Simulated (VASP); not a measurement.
# CaF2 in VASP: a series of runs

The runs below take CaF2 through single point, with PBE.

All numbers are computed with VASP 6.6.1; they aren't measurements. Logs are shortened: lines on timing, memory, paths and dates and some standing lists are left out, and cuts for length are marked.

## Step 1: The cell of the first run

The cell holds a slab with vacuum, 36 atoms: a = 7.793 Å, b = 7.793 Å, c = 28.933 Å, α = 90.00°, β = 90.00°, γ = 120.00°.

## Step 2: Single point, PBE

The input, INCAR:

```
PREC     = Accurate       # precision mode
ENCUT    = 520            # plane-wave cutoff, eV
EDIFF    = 1E-6           # SCF threshold, eV
ISMEAR   = 0              # smearing method
SIGMA    = 0.05           # smearing width, eV
LREAL    = Auto         
LASPH    = True           # aspherical terms in the spheres
NELM     = 120            # most SCF steps
ALGO     = Normal         # electronic algorithm
ISIF     = 2              # what is computed and relaxed
LWAVE    = False          # write WAVECAR
LCHARG   = False          # write CHGCAR
LDIPOL   = True         
IDIPOL   = 3            
DIPOL    = 0.5 0.5 0.414
GGA      = PE             # functional
NBANDS   = 168            # bands
GGA_COMPAT= False        
NELMDL   = -8           
NCORE    = 4
```

The input, KPOINTS:

```
Automatic mesh
0
Gamma
  2 2 1
```

The input, POSCAR:

```
CaF2
1.0
    7.7929342729      0.0000000000      0.0000000000
   -3.8964671365      6.7488790504      0.0000000000
    0.0000000000      0.0000000000     28.9328302365
F Ca
24 12
Direct
    0.5000000000      0.5000000000      0.2765025037
    0.5000000000      0.0000000000      0.2765025037
    0.0000000000      0.5000000000      0.2765025037
    0.0000000000      0.0000000000      0.2765025037
    0.6666666667      0.3333333333      0.3314824705
    0.6666666667      0.8333333333      0.3314824705
    0.1666666667      0.3333333333      0.3314824705
    0.1666666667      0.8333333333      0.3314824705
    0.8333333333      0.6666666667      0.3864624374
    0.8333333333      0.1666666667      0.3864624374
    0.3333333333      0.6666666667      0.3864624374
    0.3333333333      0.1666666667      0.3864624374
    0.0027524015      0.5013686080      0.4413447180
   -0.0006671189     -0.0002968710      0.4419315023
    0.4988240845      0.5017088087      0.4413221027
    0.4988664464     -0.0026236347      0.4414048594
    0.1657776894      0.8359394686      0.4968925197
    0.1659525165      0.3298294471      0.4968345326
    0.6687702871      0.8342258783      0.4971176797
    0.6657310762      0.3334788570      0.4932810777
    0.3312588518      0.6651645954      0.5524704495
    0.3479010308      0.1741504351      0.5524026601
    0.8274529240      0.6524726356      0.5516167972
    0.8273271784      0.1753229594      0.5512228050
    0.3333333333      0.1666666667      0.3039924871
    0.3333333333      0.6666666667      0.3039924871
    0.8333333333      0.1666666667      0.3039924871
    0.8333333333      0.6666666667      0.3039924871
    0.6666280024      0.3334469102      0.4131774637
    0.6679976198      0.8340118715      0.4141081964
    0.1660054959      0.3316985711      0.4141007109
    0.1659447128      0.8343229086      0.4141013919
   -0.0007989713      0.4996308785      0.5219694357
   -0.0016443189     -0.0004058410      0.5278245406
    0.5008613423      0.4991350671      0.5223698526
    0.5007795402      0.0018710337      0.5225030765
```

Potentials or basis: VASP PAW PBE potentials, release 64 (F, Ca_sv).

Started as:

```
$ cat potpaw_PBE.64/F/POTCAR potpaw_PBE.64/Ca_sv/POTCAR > POTCAR
$ mpirun -np 4 vasp_std > vasp.out
```

OUTCAR:

```text
PREC = Accurate
   ENCUT = 520
   EDIFF = 1E-6
   ISMEAR = 0
   LREAL = Auto
   LASPH = True
   NELM = 120
   ISIF = 2
   GGA = PE
   NELMDL = -8

 ion  position               nearest neighbor table
   1  0.500  0.500  0.277-  28 2.39  25 2.39  26 2.39
   2  0.500  0.000  0.277-  27 2.39  26 2.39  25 2.39
   3  0.000  0.500  0.277-  26 2.39  27 2.39  28 2.39
   4  0.000  0.000  0.277-  25 2.39  28 2.39  27 2.39
   5  0.667  0.333  0.331-  29 2.36  27 2.39  25 2.39  28 2.39
   6  0.667  0.833  0.331-  28 2.39  26 2.39  27 2.39  30 2.39
   7  0.167  0.333  0.331-  25 2.39  27 2.39  26 2.39  31 2.39
   8  0.167  0.833  0.331-  26 2.39  28 2.39  25 2.39  32 2.39
   9  0.833  0.667  0.386-  29 2.38  32 2.38  30 2.38  28 2.39
  10  0.833  0.167  0.386-  29 2.38  30 2.38  31 2.38  27 2.39
[... 8 lines left out ...]
  19  0.669  0.834  0.497-  35 2.38  36 2.38  34 2.40  30 2.40
  20  0.666  0.333  0.493-  29 2.32  35 2.38  36 2.39  33 2.40
  21  0.331  0.665  0.552-  33 2.41  35 2.43  36 2.43
  22  0.348  0.174  0.552-  36 2.36  35 2.36  34 2.46
  23  0.827  0.652  0.552-  33 2.35  35 2.36  34 2.44
  24  0.827  0.175  0.551-  33 2.35  36 2.36  34 2.44
  25  0.333  0.167  0.304-   7 2.39   4 2.39   1 2.39   5 2.39   2 2.39   8 2.39  12 2.39
  26  0.333  0.667  0.304-   8 2.39   3 2.39   2 2.39   6 2.39   1 2.39   7 2.39  11 2.39
  27  0.833  0.167  0.304-   5 2.39   2 2.39   3 2.39   7 2.39   4 2.39   6 2.39  10 2.39
  28  0.833  0.667  0.304-   6 2.39   1 2.39   4 2.39   8 2.39   3 2.39   5 2.39   9 2.39
  29  0.667  0.333  0.413-  20 2.32   5 2.36   9 2.38  12 2.38  10 2.38  15 2.41  13 2.41  16 2.41

  30  0.668  0.834  0.414-  14 2.38  15 2.38  16 2.38  10 2.38   9 2.38   6 2.39  11 2.40  19 2.40

  31  0.166  0.332  0.414-  15 2.38  14 2.38  13 2.38  12 2.38  10 2.38   7 2.39  18 2.39  11 2.40

  32  0.166  0.834  0.414-  14 2.38  12 2.38  13 2.38  16 2.38   9 2.38   8 2.39  17 2.40  11 2.40

  33  0.999  0.500  0.522-  13 2.33  24 2.35  23 2.35  17 2.38  18 2.38  20 2.40  21 2.41
  34  0.998  1.000  0.528-  19 2.40  18 2.40  17 2.41  24 2.44  23 2.44  22 2.46  14 2.49
  35  0.501  0.499  0.522-  15 2.35  22 2.36  23 2.36  19 2.38  18 2.38  20 2.38  21 2.43
  36  0.501  0.002  0.523-  16 2.35  24 2.36  22 2.36  17 2.38  19 2.38  20 2.39  21 2.43

  LATTYP: Found a hexagonal cell.
 ALAT       =     7.7929342729
 C/A-ratio  =     3.7127004057

  Lattice vectors:

 A1 = (   7.7929342729,   0.0000000000,   0.0000000000)
 A2 = (  -3.8964671365,   6.7488790504,   0.0000000000)
 A3 = (   0.0000000000,   0.0000000000,  28.9328302365)

Analysis of symmetry for initial positions (statically):
=====================================================================
 Subroutine PRICEL returns:
 Original cell was already a primitive cell.

 Routine SETGRP: Setting up the symmetry group for a
 hexagonal supercell.

 Subroutine GETGRP returns: Found  1 space group operations
 (whereof  1 operations were pure point group operations)
 out of a pool of 24 trial point group operations.

The static configuration has the point symmetry C_1 .

Analysis of symmetry for dynamics (positions and initial velocities):
=====================================================================
 Subroutine PRICEL returns:
 Original cell was already a primitive cell.

 Routine SETGRP: Setting up the symmetry group for a
 hexagonal supercell.

 Subroutine GETGRP returns: Found  1 space group operations
 (whereof  1 operations were pure point group operations)
 out of a pool of 24 trial point group operations.

The dynamic configuration has the point symmetry C_1 .

 Subroutine INISYM returns: Found  1 space group operations
 (whereof  1 operations are pure point group operations),
 and found     1 'primitive' translations

----------------------------------------------------------------------------------------

                                     Primitive cell

  volume of cell :    1521.6809

  direct lattice vectors                    reciprocal lattice vectors
     7.792934273  0.000000000  0.000000000     0.128321370  0.074086377  0.000000000
    -3.896467137  6.748879050  0.000000000     0.000000000  0.148172755  0.000000000
     0.000000000  0.000000000 28.932830236     0.000000000  0.000000000  0.034562813

  length of vectors
     7.792934273  7.792934273 28.932830236     0.148172755  0.148172755  0.034562813

  position of ions in fractional coordinates (direct lattice)
     0.500000000  0.500000000  0.276502504
     0.500000000  0.000000000  0.276502504
     0.000000000  0.500000000  0.276502504
     0.000000000  0.000000000  0.276502504
     0.666666667  0.333333333  0.331482470
     0.666666667  0.833333333  0.331482470
[... 28 lines left out ...]
     0.500861342  0.499135067  0.522369853
     0.500779540  0.001871034  0.522503077

  ion indices of the primitive-cell ions
   primitive index   ion index
                 1           1
                 2           2
                 3           3
                 4           4
                 5           5
                 6           6
[... 28 lines left out ...]
                35          35
                36          36

----------------------------------------------------------------------------------------

 KPOINTS: Automatic mesh

Automatic generation of k-mesh.
 Grid dimensions read from file:
 generate k-points for:    2    2    1

 Generating k-lattice:

  Cartesian coordinates                     Fractional coordinates (reciprocal lattice)
     0.064160685  0.037043189  0.000000000     0.500000000  0.000000000  0.000000000
     0.000000000  0.074086377  0.000000000     0.000000000  0.500000000  0.000000000
     0.000000000  0.000000000  0.034562813     0.000000000  0.000000000  1.000000000

  Length of vectors
     0.074086377  0.074086377  0.034562813

  Shift w.r.t. Gamma in fractional coordinates (k-lattice)
     0.000000000  0.000000000  0.000000000

 Subroutine IBZKPT returns following result:
 ===========================================

 Found      4 irreducible k-points:

 Following reciprocal coordinates:
            Coordinates               Weight
  0.000000  0.000000  0.000000      1.000000
  0.500000 -0.000000  0.000000      1.000000
  0.000000  0.500000  0.000000      1.000000
  0.500000  0.500000  0.000000      1.000000
   k-points           NKPTS =      4   k-points in BZ     NKDIM =      4   number of bands    NBANDS=    168
   number of dos      NEDOS =    301   number of ions     NIONS =     36
   total plane-waves  NPLWV = 777600
   dimension x,y,z NGX =    60 NGY =   60 NGZ =  216
   dimension x,y,z NGXF=   120 NGYF=  120 NGZF=  432
   ions per type =              24  12
   NGX,Y,Z   is equivalent  to a cutoff of  12.80, 12.80, 12.41 a.u.
   NGXF,Y,Z  is equivalent  to a cutoff of  25.60, 25.60, 24.82 a.u.
 SYSTEM =  unknown system
   PREC   = accura    normal or accurate (medium, high low for compatibility)
   ISTART =      0    job   : 0-new  1-cont  2-samecut
   ICHARG =      2    charge: 1-file 2-atom 10-const
   ISPIN  =      1    spin polarized calculation?
   LNONCOLLINEAR =      F non collinear calculations
   LSORBIT =      F    spin-orbit coupling
   LASPH  =      T    aspherical Exc in radial PAW
   ENCUT  =  520.0 eV  38.22 Ry    6.18 a.u.  14.49 14.49 53.80*2*pi/ulx,y,z
   NELM   =    120;   NELMIN=  2; NELMDL= -8     # of ELM steps
   EDIFF  = 0.1E-05   stopping-criterion for ELM
   LREAL  =      T    real-space projection
   EDIFFG = 0.1E-04   stopping-criterion for IOM
   NSW    =      0    number of steps for IOM
   IBRION =     -1    ionic relax: 0-MD 1-quasi-New 2-CG
   NFREE  =      0    steps in history (QN), initial steepest desc. (CG)
   ISIF   =      2    stress and relaxation
   ISYM   =      2    0-nonsym 1-usesym 2-fastsym
   POTIM  = 0.5000    time-step for ionic-motion
   TEBEG  =    0.0;   TEEND  =   0.0 temperature during run
   PSTRESS=    0.0 pullay stress
   NELECT =     288.0000    total number of electrons
   NUPDOWN=      -1.0000    fix difference up-down
   EMIN   =  10.00;   EMAX   =-10.00  energy-range for DOS
   EFERMI =   0.00;   METHOD = LEGACY
   ISMEAR =     0;   SIGMA  =   0.05  broadening in eV -4-tet -1-fermi 0-gaus
   EFERMI_NEDOS =   21; number of points for ismear=-14 and -15
   IALGO  =     38    algorithm
   IMIX   =      4    mixing-type and parameters
     AMIX     =   0.40;   BMIX     =  1.00
     AMIX_MAG =   1.60;   BMIX_MAG =  1.00
  volume/ion in A,a.u.               =      42.27       285.24
  Fermi-wavevector in a.u.,A,eV,Ry     =   0.939935  1.776220 12.020444  0.883478
  Thomas-Fermi vector in A             =   2.067297
   LORBIT       =      0    0 simple, 1 ext, 2 COOP (PROOUT), +10 PAW based schemes
   GGA     = PE    functional components
   LHFCALC =     F    Hartree Fock is set to
   AEXX    =    0.0000 exact exchange contribution
   IVDW    =     0    specifies the selected vdW correction
   LEPSILON=     F    determine dielectric tensor
   LRPA    =     F    only Hartree local field effects (RPA)
 non-spin polarized calculation
 Gauss-broadening in eV      SIGMA  =   0.05
  energy-cutoff  :      520.00
  volume of cell :     1521.68
 maximum number of plane-waves:     40973
 NGX is ok and might be reduce to    60
   NGX = 29   NGY = 29   NGZ =107

 dipolmoment           0.000000      0.000000     -0.000013 electrons x Angstroem

 number of electron     287.9999838 magnetization

 dipolmoment           0.000000      0.000000      0.044476 electrons x Angstroem

 Free energy of the ion-electron system (eV)
  ---------------------------------------------------
  ext. energy  EPLUGINS =         0.00000000
  ---------------------------------------------------
  free energy    TOTEN  =      -205.59297156 eV

  energy without entropy =     -205.59297156  energy(sigma->0) =     -205.59297156

 E-fermi :  -5.2537     XC(G=0):  -3.5406

 val. band max:       -5.5807858071   @ k =   0.0000   0.0000   0.0000
 cond. band min:       0.8619080024   @ k =   0.0000   0.0000   0.0000
 fundamental gap:      6.4426938096
 Fermi energy:        -5.2537098367

 k-point     1 :       0.0000    0.0000    0.0000
  band No.  band energies     occupation
      1     -42.5240      2.00000
      2     -42.1609      2.00000
      3     -42.1459      2.00000
      4     -42.1446      2.00000
      5     -42.1225      2.00000
      6     -41.9904      2.00000
[... 625 lines left out ...]
    155       2.7006      0.00000
    156       2.7247      0.00000
 [bands above 156 left out]

------------------------ aborting loop because EDIFF is reached ----------------------------------------

 vacuum level on the upper side and lower side of the slab       (xc-potential included)        -0.054        -0.205

  FORCE on cell =-STRESS in cart. coord.  units (eV):
  Direction    XX          YY          ZZ          XY          YZ          ZX
  --------------------------------------------------------------------------------------
  -------------------------------------------------------------------------------------
  Total      -10.5108609    -10.5177825     -0.3549958      0.0179358     -0.0103019      0.0113462
  in kB      -11.0668823    -11.0741701     -0.3737749      0.0188846     -0.0108469      0.0119464
  external PRESSURE =      -7.5049425 kB  Pullay stress =       0.0000000 kB

 VOLUME and BASIS-vectors are now :
 -----------------------------------------------------------------------------
  energy-cutoff  :      520.00
  volume of cell :     1521.68
      direct lattice vectors                 reciprocal lattice vectors
     7.792934273  0.000000000  0.000000000     0.128321370  0.074086377  0.000000000
    -3.896467137  6.748879050  0.000000000     0.000000000  0.148172755  0.000000000
     0.000000000  0.000000000 28.932830236     0.000000000  0.000000000  0.034562813

 POSITION                                       TOTAL-FORCE (eV/Angst)
 -----------------------------------------------------------------------------------
      1.94823      3.37444      8.00000         0.007829     -0.005114     -0.089457
      3.89647      0.00000      8.00000        -0.000835      0.009535     -0.089486
     -1.94823      3.37444      8.00000        -0.008562     -0.004569     -0.089576
      0.00000      0.00000      8.00000         0.000110      0.000076     -0.090033
      3.89647      2.24963      9.59073        -0.001955     -0.000161      0.010806
      1.94823      5.62407      9.59073         0.014377      0.008139      0.054686
[... 28 lines left out ...]
      1.95832      3.36860     15.11364        -0.054822     -0.004049      0.197486
      3.89525      0.01263     15.11749        -0.043149     -0.052108      0.167506
 -----------------------------------------------------------------------------------
    total drift:                                0.013149      0.000698     -0.010120

  FREE ENERGIE OF THE ION-ELECTRON SYSTEM (eV)
  ---------------------------------------------------
  free  energy   TOTEN  =      -205.5929715637 eV

  energy  without entropy=     -205.5929715637  energy(sigma->0) =     -205.59297156

 vacuum level on the upper side and lower side of the slab         2.270         2.116
```

Run time: 9 min. Hardware: 4 MPI ranks of Intel Xeon 6975P-C (Granite Rapids), shared host; peak memory 0.56 GiB.

What came out:

```
Free energy            : -205.5930 eV
Largest force          : 0.435 eV/Å
Band gap on the k mesh : 6.44 eV
```

Forces on the atoms (eV/Å):
```
F    0.008 -0.005 -0.089
F   -0.001  0.010 -0.089
F   -0.009 -0.005 -0.090
F    0.000  0.000 -0.090
F   -0.002  0.000  0.011
F    0.014  0.008  0.055
F    0.001 -0.018  0.054
F   -0.016  0.010  0.055
F    0.003 -0.007 -0.071
F   -0.008  0.007 -0.070
F   -0.006  0.001 -0.093
F    0.004  0.002 -0.066
F    0.000  0.000 -0.027
F    0.002  0.000  0.096
F    0.000 -0.002 -0.020
F    0.001  0.001 -0.015
F   -0.077  0.045 -0.009
F   -0.006 -0.088 -0.010
F    0.076  0.052  0.006
F    0.013 -0.010  0.000
F    0.030  0.033 -0.147
F   -0.267 -0.160  0.020
F   -0.034  0.322  0.054
F    0.262 -0.199  0.082
Ca  -0.017 -0.010  0.054
Ca   0.000  0.000  0.114
Ca   0.016 -0.010  0.059
Ca  -0.001  0.020  0.058
Ca  -0.001 -0.007  0.014
Ca  -0.024 -0.009 -0.005
Ca   0.000  0.022 -0.002
Ca   0.024 -0.009  0.004
Ca   0.040  0.042  0.221
Ca   0.071  0.018 -0.429
Ca  -0.055 -0.004  0.197
Ca  -0.043 -0.052  0.168
```

Caveat: the k points lie up to 0.47 Å⁻¹ apart.

## Step 3: Single point, PBE

The input, INCAR:

```
ALGO     = Normal         # electronic algorithm
DIPOL    = 0.5 0.5 0.500
EDIFF    = 1E-6           # SCF threshold, eV
ENCUT    = 520            # plane-wave cutoff, eV
GGA      = PE             # functional
GGA_COMPAT= F            
IDIPOL   = 3            
ISIF     = 2              # what is computed and relaxed
ISMEAR   = 0              # smearing method
LASPH    = T              # aspherical terms in the spheres
LCHARG   = F              # write CHGCAR
LDIPOL   = T            
LREAL    = F              # projectors in reciprocal space
LWAVE    = F              # write WAVECAR
NBANDS   = 60             # bands
NELM     = 120            # most SCF steps
NELMDL   = -8           
PREC     = Accurate       # precision mode
SIGMA    = 0.05           # smearing width, eV
```

The input, KPOINTS:

```
k-points
0
Gamma
  9 9 1
```

The input, POSCAR:

```
CaF2
1.0
    3.8964671372      0.0000000000      0.0000000000
   -1.9482335686      3.3744395258      0.0000000000
    0.0000000000      0.0000000000     26.1350823333
F Ca
8 4
Direct
    0.0000000000      0.0000000000      0.2866261995
    0.3333333333      0.6666666667      0.3483225254
    0.6666666667      0.3333333333      0.4084433857
    0.0000000000      0.0000000000      0.4695483668
    0.3333333333      0.6666666667      0.5304516330
    0.6666666667      0.3333333333      0.5915566139
    0.0000000000      0.0000000000      0.6516774753
    0.3333333333      0.6666666667      0.7133738014
    0.6666666667      0.3333333333      0.3177443685
    0.3333333333      0.6666666667      0.4390944476
    0.0000000000      0.0000000000      0.5609055515
    0.6666666667      0.3333333333      0.6822556315
```

Potentials or basis: VASP PAW PBE potentials, release 64 (F, Ca_sv).

Started as:

```
$ cat potpaw_PBE.64/F/POTCAR potpaw_PBE.64/Ca_sv/POTCAR > POTCAR
$ mpirun -np 1 vasp_std > vasp.out
```

It took 14 min on 1 thread of Oxide Virtual Turin-like, shared host; peak memory 0.48 GiB.

It converged, with:

```
Free energy            : -68.7579 eV
Largest force          : 0.026 eV/Å
Band gap on the k mesh : 6.65 eV (least direct gap 6.86 eV)
```

Forces in eV/Å, atoms in the order of the input:
```
F    0.000  0.000 -0.009
F    0.000  0.000  0.008
F    0.000  0.000 -0.006
F    0.000  0.000 -0.003
F    0.000  0.000  0.003
F    0.000  0.000  0.006
F    0.000  0.000 -0.008
F    0.000  0.000  0.009
Ca   0.000  0.000 -0.026
Ca   0.000  0.000 -0.009
Ca   0.000  0.000  0.009
Ca   0.000  0.000  0.026
```

Levels at points of the mesh, in eV from the valence-band top:
```
           k point  band 46  band 47  band 48  band 49  band 50  band 51
(0.00, 0.00, 0.00)    -0.23    -0.21    -0.21     6.65     6.75     7.58
```

(Continued in part 2 of 2.)
